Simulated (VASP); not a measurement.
# Ru2Pt in VASP: further runs

Ru2Pt is run at these levels: PBE; tasks: single point, relaxation of cell and atoms.

Program: VASP 6.6.1. These are calculated values, not measurements. Logs are shortened: lines on timing, memory, paths and dates and some standing lists are left out, and cuts for length are marked.

## 1. The cell of the first run

The structure is trigonal, space group P-3m1 (No. 164). The conventional cell has a = 2.727 Å, b = 2.727 Å, c = 6.727 Å, α = 90.00°, β = 90.00°, γ = 120.00°. Within 3.4 Å of Ru (site symmetry 3m) lie 9 Ru at 2.59 to 2.73 Å and 3 Pt at 2.82 Å. Pt (site symmetry -3m) has 6 Pt at 2.73 Å and 6 Ru at 2.82 Å within 3.6 Å.

## 2. Single point, PBE

INCAR reads:

```
SYSTEM = Ru2Pt
ALGO = Normal ; EDIFF = 1E-6
ENCUT = 500 ; GGA = PE
GGA_COMPAT = .False. ; ISIF = 2
ISMEAR = 0 ; LASPH = .True.
LCHARG = .True. ; LELF = .True.
LREAL = .False. ; LVHAR = .True.
LWAVE = .False. ; NBANDS = 47
NELM = 120 ; PREC = Accurate
SIGMA = 0.2
```

KPOINTS reads:

```
k-points
0
Gamma
  8 6 4
  0 0 0
```

POSCAR reads:

```
Ru2Pt
1.0
    2.7271040655      0.0000000000      0.0000000000
    0.0000000000      4.7234827991      0.0000000000
    0.0000000000      0.0000000000      6.7269634084
Ru Pt
4 2
Direct
    1.0000000000      0.3333333333      0.3471691529
    0.5000000000      0.8333333333      0.3471691529
    0.5000000000      0.1666666667      0.6528308471
    1.0000000000      0.6666666667      0.6528308471
    1.0000000000      0.0000000000      0.0000000000
    0.5000000000      0.5000000000      0.0000000000
```

Potentials or basis: VASP PAW PBE potentials, release 64 (Ru_pv, Pt).

Started as:

```
$ cat potpaw_PBE.64/Ru_pv/POTCAR potpaw_PBE.64/Pt/POTCAR > POTCAR
$ mpirun -np 1 vasp_std > vasp.out
```

OUTCAR:

```text
SYSTEM = Ru2Pt
   EDIFF = 1E-6
   ENCUT = 500
   GGA = PE
   ISIF = 2
   ISMEAR = 0
   LASPH = .True.
   LREAL = .False.
   NELM = 120
   PREC = Accurate

 ion  position               nearest neighbor table
   1  0.000  0.333  0.347-   3 2.59   3 2.59   4 2.59   2 2.73   2 2.73   2 2.73   2 2.73   5 2.82
                             6 2.82   6 2.82
   2  0.500  0.833  0.347-   4 2.59   4 2.59   3 2.59   1 2.73   1 2.73   1 2.73   1 2.73   6 2.82
                             5 2.82   5 2.82
   3  0.500  0.167  0.653-   1 2.59   1 2.59   2 2.59   4 2.73   4 2.73   4 2.73   4 2.73   6 2.82
                             5 2.82   5 2.82
   4  0.000  0.667  0.653-   2 2.59   2 2.59   1 2.59   3 2.73   3 2.73   3 2.73   3 2.73   5 2.82
                             6 2.82   6 2.82
   5  0.000  0.000  0.000-   6 2.73   6 2.73   6 2.73   6 2.73   1 2.82   4 2.82   2 2.82   3 2.82
                             3 2.82   2 2.82
   6  0.500  0.500  0.000-   5 2.73   5 2.73   5 2.73   5 2.73   2 2.82   3 2.82   1 2.82   4 2.82
                             1 2.82   4 2.82

  LATTYP: Found a simple orthorhombic cell.
 ALAT       =     2.7271040655
 B/A-ratio  =     1.7320508076
 C/A-ratio  =     2.4667057974

  Lattice vectors:

 A1 = (   2.7271040655,   0.0000000000,   0.0000000000)
 A2 = (   0.0000000000,   4.7234827991,   0.0000000000)
 A3 = (   0.0000000000,   0.0000000000,   6.7269634084)

Analysis of symmetry for initial positions (statically):
=====================================================================
 Subroutine PRICEL returns following result:

  LATTYP: Found a hexagonal cell.
 ALAT       =     2.7271040655
 C/A-ratio  =     2.4667057974

  Lattice vectors:

 A1 = (  -2.7271040655,   0.0000000000,   0.0000000000)
 A2 = (   1.3635520328,  -2.3617413996,   0.0000000000)
 A3 = (   0.0000000000,   0.0000000000,   6.7269634084)

   2 primitive cells build up your supercell.

 Routine SETGRP: Setting up the symmetry group for a
 simple orthorhombic supercell.

 Subroutine GETGRP returns: Found  4 space group operations
 (whereof  4 operations were pure point group operations)
 out of a pool of  8 trial point group operations.

The static configuration has the point symmetry C_2h.

Analysis of symmetry for dynamics (positions and initial velocities):
=====================================================================
 Subroutine PRICEL returns following result:

  LATTYP: Found a hexagonal cell.
 ALAT       =     2.7271040655
 C/A-ratio  =     2.4667057974

  Lattice vectors:

 A1 = (  -2.7271040655,   0.0000000000,   0.0000000000)
 A2 = (   1.3635520328,  -2.3617413996,   0.0000000000)
 A3 = (   0.0000000000,   0.0000000000,   6.7269634084)

   2 primitive cells build up your supercell.

 Routine SETGRP: Setting up the symmetry group for a
 simple orthorhombic supercell.

 Subroutine GETGRP returns: Found  4 space group operations
 (whereof  4 operations were pure point group operations)
 out of a pool of  8 trial point group operations.

The dynamic configuration has the point symmetry C_2h.

 Subroutine INISYM returns: Found  4 space group operations
 (whereof  4 operations are pure point group operations),
 and found     2 'primitive' translations

----------------------------------------------------------------------------------------

                                     Primitive cell

  volume of cell :      43.3265

  direct lattice vectors                    reciprocal lattice vectors
    -2.727104065  0.000000000  0.000000000    -0.366689344 -0.211708191  0.000000000
     1.363552033 -2.361741400  0.000000000     0.000000000 -0.423416383  0.000000000
     0.000000000  0.000000000  6.726963408     0.000000000  0.000000000  0.148655484

  length of vectors
     2.727104065  2.727104066  6.726963408     0.423416383  0.423416383  0.148655484

  position of ions in fractional coordinates (direct lattice)
     0.666666667  0.333333333  0.347169153
     0.333333333  0.666666667  0.652830847
     0.000000000  0.000000000  0.000000000

  ion indices of the primitive-cell ions
   primitive index   ion index
                 1           1
                 2           4
                 3           5

----------------------------------------------------------------------------------------

 KPOINTS: k-points

Automatic generation of k-mesh.
 Grid dimensions read from file:
 generate k-points for:    8    6    4

 Generating k-lattice:

  Cartesian coordinates                     Fractional coordinates (reciprocal lattice)
     0.045836168  0.000000000  0.000000000     0.125000000  0.000000000  0.000000000
     0.000000000  0.035284699  0.000000000     0.000000000  0.166666667  0.000000000
     0.000000000  0.000000000  0.037163871     0.000000000  0.000000000  0.250000000

  Length of vectors
     0.045836168  0.035284699  0.037163871

  Shift w.r.t. Gamma in fractional coordinates (k-lattice)
     0.000000000  0.000000000  0.000000000

 Subroutine IBZKPT returns following result:
 ===========================================

 Found     70 irreducible k-points:

 Following reciprocal coordinates:
            Coordinates               Weight
  0.000000  0.000000  0.000000      1.000000
  0.125000  0.000000  0.000000      2.000000
  0.250000  0.000000  0.000000      2.000000
  0.375000  0.000000  0.000000      2.000000
  0.500000  0.000000  0.000000      1.000000
  0.000000  0.166667  0.000000      2.000000
[... 16 lines left out ...]
  0.250000  0.000000  0.250000      4.000000
  0.375000  0.000000  0.250000      4.000000
 [... further k-points ...]
   k-points           NKPTS =     70   k-points in BZ     NKDIM =     70   number of bands    NBANDS=     47
   number of dos      NEDOS =    301   number of ions     NIONS =      6
   total plane-waves  NPLWV =  36000
   dimension x,y,z NGX =    20 NGY =   36 NGZ =   50
   dimension x,y,z NGXF=    40 NGYF=   72 NGZF=  100
   ions per type =               4   2
   NGX,Y,Z   is equivalent  to a cutoff of  12.19, 12.67, 12.36 a.u.
   NGXF,Y,Z  is equivalent  to a cutoff of  24.38, 25.34, 24.71 a.u.
 SYSTEM =  Ru2Pt
   PREC   = accura    normal or accurate (medium, high low for compatibility)
   ISTART =      0    job   : 0-new  1-cont  2-samecut
   ICHARG =      2    charge: 1-file 2-atom 10-const
   ISPIN  =      1    spin polarized calculation?
   LNONCOLLINEAR =      F non collinear calculations
   LSORBIT =      F    spin-orbit coupling
   LASPH  =      T    aspherical Exc in radial PAW
   ENCUT  =  500.0 eV  36.75 Ry    6.06 a.u.   4.97  8.61 12.26*2*pi/ulx,y,z
   NELM   =    120;   NELMIN=  2; NELMDL= -5     # of ELM steps
   EDIFF  = 0.1E-05   stopping-criterion for ELM
   LREAL  =      F    real-space projection
[... 7 lines left out ...]
   TEBEG  =    0.0;   TEEND  =   0.0 temperature during run
   PSTRESS=    0.0 pullay stress
   NELECT =      76.0000    total number of electrons
   NUPDOWN=      -1.0000    fix difference up-down
   EMIN   =  10.00;   EMAX   =-10.00  energy-range for DOS
   EFERMI =   0.00;   METHOD = LEGACY
   ISMEAR =     0;   SIGMA  =   0.20  broadening in eV -4-tet -1-fermi 0-gaus
   EFERMI_NEDOS =   21; number of points for ismear=-14 and -15
   IALGO  =     38    algorithm
   IMIX   =      4    mixing-type and parameters
     AMIX     =   0.40;   BMIX     =  1.00
     AMIX_MAG =   1.60;   BMIX_MAG =  1.00
  volume/ion in A,a.u.               =      14.44        97.46
  Fermi-wavevector in a.u.,A,eV,Ry     =   1.567058  2.961310 33.411417  2.455670
  Thomas-Fermi vector in A             =   2.669294
   LORBIT       =      0    0 simple, 1 ext, 2 COOP (PROOUT), +10 PAW based schemes
   GGA     = PE    functional components
   LHFCALC =     F    Hartree Fock is set to
   AEXX    =    0.0000 exact exchange contribution
   IVDW    =     0    specifies the selected vdW correction
   LEPSILON=     F    determine dielectric tensor
   LRPA    =     F    only Hartree local field effects (RPA)
 non-spin polarized calculation
 Gauss-broadening in eV      SIGMA  =   0.20
  energy-cutoff  :      500.00
  volume of cell :       86.65
 maximum number of plane-waves:      2236
   NGX =  9   NGY = 17   NGZ = 25

 number of electron      76.0000003 magnetization

 Free energy of the ion-electron system (eV)
  ---------------------------------------------------
  ext. energy  EPLUGINS =         0.00000000
  ---------------------------------------------------
  free energy    TOTEN  =       -49.06271068 eV

  energy without entropy =      -48.94092514  energy(sigma->0) =      -49.00181791

 E-fermi :  11.9594     XC(G=0): -13.7315

 val. band max:       11.9568855709   @ k =   0.2500   0.1667   0.5000
 cond. band min:      11.9710741492   @ k =   0.0000   0.1667   0.0000
 fundamental gap:      0.0141885783
 Fermi energy:        11.9593638798

 k-point     1 :       0.0000    0.0000    0.0000
  band No.  band energies     occupation
      1     -31.5020      2.00000
      2     -31.4776      2.00000
      3     -31.4457      2.00000
      4     -31.0100      2.00000
      5     -30.9497      2.00000
      6     -30.8591      2.00000
[... 39 lines left out ...]
     46      14.4287      0.00000
     47      15.4342      0.00000

 k-point     2 :       0.1250    0.0000    0.0000
  band No.  band energies     occupation
      1     -31.4700      2.00000
      2     -31.4563      2.00000
      3     -31.4171      2.00000
      4     -31.0398      2.00000
      5     -31.0021      2.00000
      6     -30.8854      2.00000
[... 39 lines left out ...]
     46      15.9413      0.00000
     47      16.1733      0.00000

 k-point     3 :       0.2500    0.0000    0.0000
  band No.  band energies     occupation
      1     -31.4074      2.00000
      2     -31.3833      2.00000
      3     -31.3513      2.00000
      4     -31.2041      2.00000
      5     -31.0670      2.00000
      6     -31.0202      2.00000
[... 1039 lines left out ...]
     46      16.9518      0.00000
     47      17.4793      0.00000

 k-point    24 :       0.3750    0.0000    0.2500
  band No.  band energies     occupation
      1     -31.3815      2.00000
      2     -31.3506      2.00000
      3     -31.3264      2.00000
      4     -31.2589      2.00000
      5     -31.2437      2.00000
      6     -31.0733      2.00000
[... 39 lines left out ...]
     46      17.6036      0.00000
     47      18.3130      0.00000

 [... further k-points ...]

------------------------ aborting loop because EDIFF is reached ----------------------------------------

  FORCE on cell =-STRESS in cart. coord.  units (eV):
  Direction    XX          YY          ZZ          XY          YZ          ZX
  --------------------------------------------------------------------------------------
  -------------------------------------------------------------------------------------
  Total       -0.0399471     -0.2344662      0.1973813      0.0000000      0.0302317      0.0000000
  in kB       -0.7386065     -4.3351851      3.6495004      0.0000000      0.5589726      0.0000000
  external PRESSURE =      -0.4747638 kB  Pullay stress =       0.0000000 kB

 VOLUME and BASIS-vectors are now :
 -----------------------------------------------------------------------------
  energy-cutoff  :      500.00
  volume of cell :       86.65
      direct lattice vectors                 reciprocal lattice vectors
     2.727104065  0.000000000  0.000000000     0.366689344  0.000000000  0.000000000
     0.000000000  4.723482799  0.000000000     0.000000000  0.211708191  0.000000000
     0.000000000  0.000000000  6.726963408     0.000000000  0.000000000  0.148655484

 POSITION                                       TOTAL-FORCE (eV/Angst)
 -----------------------------------------------------------------------------------
      0.00000      1.57449      2.33539        -0.000000      0.013409     -0.114122
      1.36355      3.93624      2.33539         0.000000      0.013409     -0.114122
      1.36355      0.78725      4.39157         0.000000     -0.013409      0.114122
      0.00000      3.14899      4.39157         0.000000     -0.013409      0.114122
      0.00000      0.00000      0.00000        -0.000000      0.000000      0.000000
      1.36355      2.36174      0.00000        -0.000000      0.000000      0.000000
 -----------------------------------------------------------------------------------
    total drift:                               -0.000000      0.000000      0.000000

  FREE ENERGIE OF THE ION-ELECTRON SYSTEM (eV)
  ---------------------------------------------------
  free  energy   TOTEN  =       -49.0627106770 eV

  energy  without entropy=      -48.9409251432  energy(sigma->0) =      -49.00181791
```

Run time: 7.5 min. Hardware: 1 thread of Oxide Virtual Turin-like, shared host; peak memory 0.3 GiB.

Results:

| Property | Result |
| --- | --- |
| Free energy | -49.0627 eV |
| Pressure | 0.0 GPa |
| Largest force | 0.115 eV/Å |
| Band gap on the k mesh | zero (bands 38 and 39 overlap by 2.18 eV) |

Forces on the atoms (eV/Å):
```
Ru   0.000  0.013 -0.114
Ru   0.000  0.013 -0.114
Ru   0.000 -0.013  0.114
Ru   0.000 -0.013  0.114
Pt   0.000  0.000  0.000
Pt   0.000  0.000  0.000
```

Levels at points of the mesh, in eV from the Fermi level:
| k point | band 35 | band 36 | band 37 | band 38 | band 39 | band 40 | band 41 | band 42 |
| --- | --- | --- | --- | --- | --- | --- | --- | --- |
| (0.00, 0.00, 0.00) | -1.07 | -1.06 | -0.27 | -0.27 | 0.16 | 0.78 | 0.78 | 1.15 |
| (0.50, 0.00, 0.00) | -0.82 | -0.82 | -0.30 | -0.30 | 0.57 | 0.57 | 1.34 | 1.34 |
| (0.00, 0.50, 0.00) | -1.56 | -1.56 | -0.89 | -0.89 | -0.77 | -0.77 | -0.03 | -0.03 |
| (0.50, 0.50, 0.00) | 1.15 | 1.15 | 1.34 | 1.34 | 1.42 | 1.42 | 1.79 | 1.79 |
| (0.00, 0.00, 0.50) | -1.08 | -0.46 | -0.46 | 0.18 | 0.29 | 0.41 | 0.44 | 0.86 |
| (0.50, 0.00, 0.50) | -1.02 | -1.02 | 0.65 | 0.65 | 0.82 | 0.82 | 1.42 | 1.42 |
| (0.00, 0.50, 0.50) | -1.44 | -1.44 | -1.23 | -1.23 | -0.85 | -0.85 | 0.14 | 0.14 |
| (0.50, 0.50, 0.50) | 0.29 | 0.29 | 0.44 | 0.44 | 0.86 | 0.86 | 1.42 | 1.42 |

Caveat: spin-orbit coupling is left out, which moves the levels of the heavy elements.

(Continued in part 2 of 2.)
